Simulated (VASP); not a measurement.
# Si5C3 (P3m1) in VASP: single point with PBE

Aim: the single point of Si5C3 with PBE.

Program: VASP 6.6.1. These are calculated values, not measurements. Logs are shortened: lines on timing, memory, paths and dates and some standing lists are left out, and cuts for length are marked.

### Step 1. The cell of the first run

Symmetry: P3m1, No. 156, trigonal system. Conventional cell: a = 3.176 Å, b = 3.176 Å, c = 11.212 Å, α = 90.00°, β = 90.00°, γ = 120.00°. Within 2.5 Å of Si (site symmetry 3m) lie 1 C at 1.90 Å and 3 Si at 2.25 Å. Within 2.5 Å of Si (site symmetry 3m) lie 4 C at 1.90 to 1.93 Å. Within 2.5 Å of Si (site symmetry 3m) lie 4 C at 1.92 to 1.93 Å. Si (site symmetry 3m) has 3 C at 1.93 Å and 1 Si at 2.37 Å within 2.6 Å. Within 3.0 Å of Si (site symmetry 3m) lie 4 Si at 2.25 to 2.37 Å. C (site symmetry 3m) has 4 Si at 1.90 to 1.93 Å within 2.5 Å. C (site symmetry 3m) has 4 Si at 1.90 to 1.93 Å within 2.5 Å. C (site symmetry 3m) has 4 Si at 1.92 to 1.93 Å within 2.5 Å.

### Step 2. Single point, PBE

The input, INCAR:

```
SYSTEM = Si5C3
ALGO     = Normal         ! electronic algorithm
EDIFF    = 1E-6           ! SCF threshold, eV
ENCUT    = 600            ! plane-wave cutoff, eV
GGA      = PE             ! functional
GGA_COMPAT= .False.      
ISIF     = 2              ! what is computed and relaxed
ISMEAR   = 0              ! smearing method
LASPH    = .True.         ! aspherical terms in the spheres
LCHARG   = .False.        ! write CHGCAR
LREAL    = .False.        ! projectors in reciprocal space
LWAVE    = .False.        ! write WAVECAR
NBANDS   = 26             ! bands
NELM     = 120            ! most SCF steps
PREC     = Accurate       ! precision mode
SIGMA    = 0.2            ! smearing width, eV
```

The input, KPOINTS:

```
k-points
0
Gamma
  6 6 2
  0 0 0
```

The input, POSCAR:

```
Si5C3
1.0
    3.1757755773      0.0000000000      0.0000000000
   -1.5878877887      2.7503023267      0.0000000000
    0.0000000000      0.0000000000     11.2118231654
Si C
5 3
Direct
    1.0000000000      1.0000000000      0.0279344996
    0.3333333333      0.6666666667      0.2506930201
    0.6666666667      0.3333333333      0.4750737533
    0.3333333333      0.6666666667      0.7000766682
    0.3333333333      0.6666666667      0.9111361710
    0.0000000000      1.0000000000      0.1974642007
    0.3333333333      0.6666666667      0.4203974946
    0.6666666667      0.3333333333      0.6462241926
```

Potentials or basis: VASP PAW PBE potentials, release 64 (Si, C).

Launch:

```console
$ cat potpaw_PBE.64/Si/POTCAR potpaw_PBE.64/C/POTCAR > POTCAR
$ mpirun -np 1 vasp_std > vasp.out
```

OUTCAR:

```text
SYSTEM = Si5C3
   EDIFF = 1E-6
   ENCUT = 600
   GGA = PE
   ISIF = 2
   ISMEAR = 0
   LASPH = .True.
   LREAL = .False.
   NELM = 120
   PREC = Accurate

 ion  position               nearest neighbor table
   1  0.000  0.000  0.028-   6 1.90   5 2.25   5 2.25   5 2.25   2 3.10   2 3.10   2 3.10
   2  0.333  0.667  0.251-   7 1.90   6 1.93   6 1.93   6 1.93   1 3.10   1 3.10   1 3.10   3 3.11
                             3 3.11   3 3.11
   3  0.667  0.333  0.475-   8 1.92   7 1.93   7 1.93   7 1.93   2 3.11   2 3.11   2 3.11   4 3.12
                             4 3.12   4 3.12
   4  0.333  0.667  0.700-   8 1.93   8 1.93   8 1.93   5 2.37   3 3.12   3 3.12   3 3.12
   5  0.333  0.667  0.911-   1 2.25   1 2.25   1 2.25   4 2.37
   6  0.000  0.000  0.197-   1 1.90   2 1.93   2 1.93   2 1.93
   7  0.333  0.667  0.420-   2 1.90   3 1.93   3 1.93   3 1.93
   8  0.667  0.333  0.646-   3 1.92   4 1.93   4 1.93   4 1.93

  LATTYP: Found a hexagonal cell.
 ALAT       =     3.1757755773
 C/A-ratio  =     3.5304204886

  Lattice vectors:

 A1 = (   3.1757755773,   0.0000000000,   0.0000000000)
 A2 = (  -1.5878877887,   2.7503023267,   0.0000000000)
 A3 = (   0.0000000000,   0.0000000000,  11.2118231654)

Analysis of symmetry for initial positions (statically):
=====================================================================
 Subroutine PRICEL returns:
 Original cell was already a primitive cell.

 Routine SETGRP: Setting up the symmetry group for a
 hexagonal supercell.

 Subroutine GETGRP returns: Found  6 space group operations
 (whereof  6 operations were pure point group operations)
 out of a pool of 24 trial point group operations.

The static configuration has the point symmetry C_3v.

Analysis of symmetry for dynamics (positions and initial velocities):
=====================================================================
 Subroutine PRICEL returns:
 Original cell was already a primitive cell.

 Routine SETGRP: Setting up the symmetry group for a
 hexagonal supercell.

 Subroutine GETGRP returns: Found  6 space group operations
 (whereof  6 operations were pure point group operations)
 out of a pool of 24 trial point group operations.

The dynamic configuration has the point symmetry C_3v.

 Subroutine INISYM returns: Found  6 space group operations
 (whereof  6 operations are pure point group operations),
 and found     1 'primitive' translations

----------------------------------------------------------------------------------------

                                     Primitive cell

  volume of cell :      97.9279

  direct lattice vectors                    reciprocal lattice vectors
     3.175775577  0.000000000  0.000000000     0.314883711  0.181798195  0.000000000
    -1.587887789  2.750302327  0.000000000     0.000000000  0.363596391  0.000000000
     0.000000000  0.000000000 11.211823165     0.000000000  0.000000000  0.089191560

  length of vectors
     3.175775577  3.175775577 11.211823165     0.363596391  0.363596391  0.089191560

  position of ions in fractional coordinates (direct lattice)
     0.000000000  0.000000000  0.027934500
     0.333333333  0.666666667  0.250693020
     0.666666667  0.333333333  0.475073753
     0.333333333  0.666666667  0.700076668
     0.333333333  0.666666667  0.911136171
     0.000000000  0.000000000  0.197464201
     0.333333333  0.666666667  0.420397495
     0.666666667  0.333333333  0.646224193

  ion indices of the primitive-cell ions
   primitive index   ion index
                 1           1
                 2           2
                 3           3
                 4           4
                 5           5
                 6           6
                 7           7
                 8           8

----------------------------------------------------------------------------------------

 KPOINTS: k-points

Automatic generation of k-mesh.
 Grid dimensions read from file:
 generate k-points for:    6    6    2

 Generating k-lattice:

  Cartesian coordinates                     Fractional coordinates (reciprocal lattice)
     0.052480619  0.030299699  0.000000000     0.166666667  0.000000000  0.000000000
     0.000000000  0.060599398  0.000000000     0.000000000  0.166666667  0.000000000
     0.000000000  0.000000000  0.044595780     0.000000000  0.000000000  0.500000000

  Length of vectors
     0.060599398  0.060599398  0.044595780

  Shift w.r.t. Gamma in fractional coordinates (k-lattice)
     0.000000000  0.000000000  0.000000000

 Subroutine IBZKPT returns following result:
 ===========================================

 Found     14 irreducible k-points:

 Following reciprocal coordinates:
            Coordinates               Weight
  0.000000  0.000000  0.000000      1.000000
  0.166667  0.000000  0.000000      6.000000
  0.333333 -0.000000  0.000000      6.000000
  0.500000  0.000000  0.000000      3.000000
  0.166667  0.166667  0.000000      6.000000
  0.333333  0.166667  0.000000     12.000000
  0.333333  0.333333  0.000000      2.000000
  0.000000  0.000000  0.500000      1.000000
  0.166667  0.000000  0.500000      6.000000
  0.333333 -0.000000  0.500000      6.000000
  0.500000  0.000000  0.500000      3.000000
  0.166667  0.166667  0.500000      6.000000
  0.333333  0.166667  0.500000     12.000000
  0.333333  0.333333  0.500000      2.000000
   k-points           NKPTS =     14   k-points in BZ     NKDIM =     14   number of bands    NBANDS=     26
   number of dos      NEDOS =    301   number of ions     NIONS =      8
   total plane-waves  NPLWV =  70560
   dimension x,y,z NGX =    28 NGY =   28 NGZ =   90
   dimension x,y,z NGXF=    56 NGYF=   56 NGZF=  180
   ions per type =               5   3
   NGX,Y,Z   is equivalent  to a cutoff of  14.66, 14.66, 13.34 a.u.
   NGXF,Y,Z  is equivalent  to a cutoff of  29.31, 29.31, 26.69 a.u.
 SYSTEM =  Si5C3
   PREC   = accura    normal or accurate (medium, high low for compatibility)
   ISTART =      0    job   : 0-new  1-cont  2-samecut
   ICHARG =      2    charge: 1-file 2-atom 10-const
   ISPIN  =      1    spin polarized calculation?
   LNONCOLLINEAR =      F non collinear calculations
   LSORBIT =      F    spin-orbit coupling
   LASPH  =      T    aspherical Exc in radial PAW
   ENCUT  =  600.0 eV  44.10 Ry    6.64 a.u.   6.34  6.34 22.39*2*pi/ulx,y,z
   NELM   =    120;   NELMIN=  2; NELMDL= -5     # of ELM steps
   EDIFF  = 0.1E-05   stopping-criterion for ELM
   LREAL  =      F    real-space projection
[... 7 lines left out ...]
   TEBEG  =    0.0;   TEEND  =   0.0 temperature during run
   PSTRESS=    0.0 pullay stress
   NELECT =      32.0000    total number of electrons
   NUPDOWN=      -1.0000    fix difference up-down
   EMIN   =  10.00;   EMAX   =-10.00  energy-range for DOS
   EFERMI =   0.00;   METHOD = LEGACY
   ISMEAR =     0;   SIGMA  =   0.20  broadening in eV -4-tet -1-fermi 0-gaus
   EFERMI_NEDOS =   21; number of points for ismear=-14 and -15
   IALGO  =     38    algorithm
   IMIX   =      4    mixing-type and parameters
     AMIX     =   0.40;   BMIX     =  1.00
     AMIX_MAG =   1.60;   BMIX_MAG =  1.00
  volume/ion in A,a.u.               =      12.24        82.61
  Fermi-wavevector in a.u.,A,eV,Ry     =   1.127602  2.130860 17.299634  1.271487
  Thomas-Fermi vector in A             =   2.264289
   LORBIT       =      0    0 simple, 1 ext, 2 COOP (PROOUT), +10 PAW based schemes
   GGA     = PE    functional components
   LHFCALC =     F    Hartree Fock is set to
   AEXX    =    0.0000 exact exchange contribution
   IVDW    =     0    specifies the selected vdW correction
   LEPSILON=     F    determine dielectric tensor
   LRPA    =     F    only Hartree local field effects (RPA)
 non-spin polarized calculation
 Gauss-broadening in eV      SIGMA  =   0.20
  energy-cutoff  :      600.00
  volume of cell :       97.93
 maximum number of plane-waves:      3286
 NGX is ok and might be reduce to    28

 number of electron      32.0000000 magnetization

 Free energy of the ion-electron system (eV)
  ---------------------------------------------------
  ext. energy  EPLUGINS =         0.00000000
  ---------------------------------------------------
  free energy    TOTEN  =       -53.90048457 eV

  energy without entropy =      -53.85394218  energy(sigma->0) =      -53.87721337

 E-fermi :   9.4724     XC(G=0): -10.9077

 val. band max:        9.3730076874   @ k =   0.5000   0.0000   0.5000
 cond. band min:       9.5360208835   @ k =   0.3333   0.1667   0.0000
 fundamental gap:      0.1630131961
 Fermi energy:         9.4724475714

 k-point     1 :       0.0000    0.0000    0.0000
  band No.  band energies     occupation
      1      -7.4489      2.00000
      2      -6.5605      2.00000
      3      -5.4069      2.00000
      4      -3.4933      2.00000
      5      -0.8204      2.00000
      6       2.5008      2.00000
[... 18 lines left out ...]
     25      14.7637      0.00000
     26      14.7726      0.00000

 k-point     2 :       0.1667    0.0000    0.0000
  band No.  band energies     occupation
      1      -7.0073      2.00000
      2      -6.1344      2.00000
      3      -4.9846      2.00000
      4      -3.0237      2.00000
      5      -0.4255      2.00000
      6       2.6318      2.00000
[... 18 lines left out ...]
     25      14.5856      0.00000
     26      15.0759      0.00000

 k-point     3 :       0.3333   -0.0000    0.0000
  band No.  band energies     occupation
      1      -5.7532      2.00000
      2      -4.9574      2.00000
      3      -3.8803      2.00000
      4      -1.7042      2.00000
      5       0.1533      2.00000
      6       0.8699      2.00000
[... 18 lines left out ...]
     25      14.5137      0.00000
     26      15.3342      0.00000

 k-point     4 :       0.5000    0.0000    0.0000
  band No.  band energies     occupation
      1      -4.4005      2.00000
      2      -4.0156      2.00000
      3      -3.3140      2.00000
      4      -0.9759      2.00000
      5      -0.6191      2.00000
      6      -0.1364      2.00000
[... 18 lines left out ...]
     25      14.2415      0.00000
     26      15.5444      0.00000

 k-point     5 :       0.1667    0.1667    0.0000
  band No.  band energies     occupation
      1      -6.1544      2.00000
      2      -5.3241      2.00000
      3      -4.2063      2.00000
      4      -2.1159      2.00000
      5       0.1928      2.00000
      6       1.8564      2.00000
[... 18 lines left out ...]
     25      14.8378      0.00000
     26      15.1003      0.00000

 k-point     6 :       0.3333    0.1667    0.0000
  band No.  band energies     occupation
      1      -4.6604      2.00000
      2      -4.0408      2.00000
      3      -3.2463      2.00000
      4      -0.7905      2.00000
      5      -0.1467      2.00000
      6       0.3166      2.00000
[... 137 lines left out ...]
 k-point    11 :       0.5000    0.0000    0.5000
  band No.  band energies     occupation
      1      -4.3973      2.00000
      2      -4.0180      2.00000
      3      -3.3186      2.00000
      4      -1.1402      2.00000
      5      -0.2061      2.00000
      6       0.1220      2.00000
[... 18 lines left out ...]
     25      13.9927      0.00000
     26      14.9698      0.00000

 k-point    12 :       0.1667    0.1667    0.5000
  band No.  band energies     occupation
      1      -6.1352      2.00000
      2      -5.4000      2.00000
      3      -4.0570      2.00000
      4      -2.3528      2.00000
      5       0.8086      2.00000
      6       1.2877      2.00000
[... 18 lines left out ...]
     25      15.0914      0.00000
     26      15.3257      0.00000

 k-point    13 :       0.3333    0.1667    0.5000
  band No.  band energies     occupation
      1      -4.6485      2.00000
      2      -4.0765      2.00000
      3      -3.2129      2.00000
      4      -0.7632      2.00000
      5      -0.0946      2.00000
      6       0.1243      2.00000
[... 18 lines left out ...]
     25      15.0707      0.00000
     26      15.1968      0.00000

 k-point    14 :       0.3333    0.3333    0.5000
  band No.  band energies     occupation
      1      -3.4733      2.00000
      2      -3.4487      2.00000
      3      -3.4036      2.00000
      4      -0.4564      2.00000
      5       0.1838      2.00000
      6       0.4783      2.00000
[... 18 lines left out ...]
     25      16.2553      0.00000
     26      16.4066      0.00000

------------------------ aborting loop because EDIFF is reached ----------------------------------------

  FORCE on cell =-STRESS in cart. coord.  units (eV):
  Direction    XX          YY          ZZ          XY          YZ          ZX
  --------------------------------------------------------------------------------------
  -------------------------------------------------------------------------------------
  Total        0.2453542      0.2453542     -0.4213232     -0.0000000      0.0000000      0.0000000
  in kB        4.0141862      4.0141862     -6.8931780     -0.0000000      0.0000000      0.0000000
  external PRESSURE =       0.3783981 kB  Pullay stress =       0.0000000 kB

 VOLUME and BASIS-vectors are now :
 -----------------------------------------------------------------------------
  energy-cutoff  :      600.00
  volume of cell :       97.93
      direct lattice vectors                 reciprocal lattice vectors
     3.175775577  0.000000000  0.000000000     0.314883711  0.181798195  0.000000000
    -1.587887789  2.750302327  0.000000000     0.000000000  0.363596391  0.000000000
     0.000000000  0.000000000 11.211823165     0.000000000  0.000000000  0.089191560

 POSITION                                       TOTAL-FORCE (eV/Angst)
 -----------------------------------------------------------------------------------
      0.00000      0.00000      0.31320        -0.000000      0.000000     -0.044291
     -0.00000      1.83353      2.81073        -0.000000      0.000000      0.048881
      1.58789      0.91677      5.32644        -0.000000      0.000000     -0.082157
     -0.00000      1.83353      7.84914        -0.000000      0.000000     -0.097122
     -0.00000      1.83353     10.21550        -0.000000      0.000000      0.084604
      0.00000      0.00000      2.21393        -0.000000      0.000000     -0.034280
     -0.00000      1.83353      4.71342         0.000000     -0.000000      0.025596
      1.58789      0.91677      7.24535         0.000000     -0.000000      0.098768
 -----------------------------------------------------------------------------------
    total drift:                               -0.000000     -0.000000      0.000457

  FREE ENERGIE OF THE ION-ELECTRON SYSTEM (eV)
  ---------------------------------------------------
  free  energy   TOTEN  =       -53.9004845658 eV

  energy  without entropy=      -53.8539421767  energy(sigma->0) =      -53.87721337
```

It took 59 s on 1 thread of Intel Xeon 8481C, shared host; peak memory 0.25 GiB.

What came out:

- Free energy: -53.9005 eV
- Pressure: 0.0 GPa
- Largest force: 0.099 eV/Å
- Band gap on the k mesh: zero (bands 16 and 17 overlap by 2.50 eV)

Forces in eV/Å, atoms in the order of the input:
```
Si   0.000  0.000 -0.044
Si   0.000  0.000  0.049
Si   0.000  0.000 -0.082
Si   0.000  0.000 -0.097
Si   0.000  0.000  0.085
C    0.000  0.000 -0.034
C    0.000  0.000  0.026
C    0.000  0.000  0.099
```

Caveat: the k points lie up to 0.38 Å⁻¹ apart, too coarse for converged energies and pressures of a metal.

The gap in the log of VASP goes by the Fermi energy; the results here count the filled bands.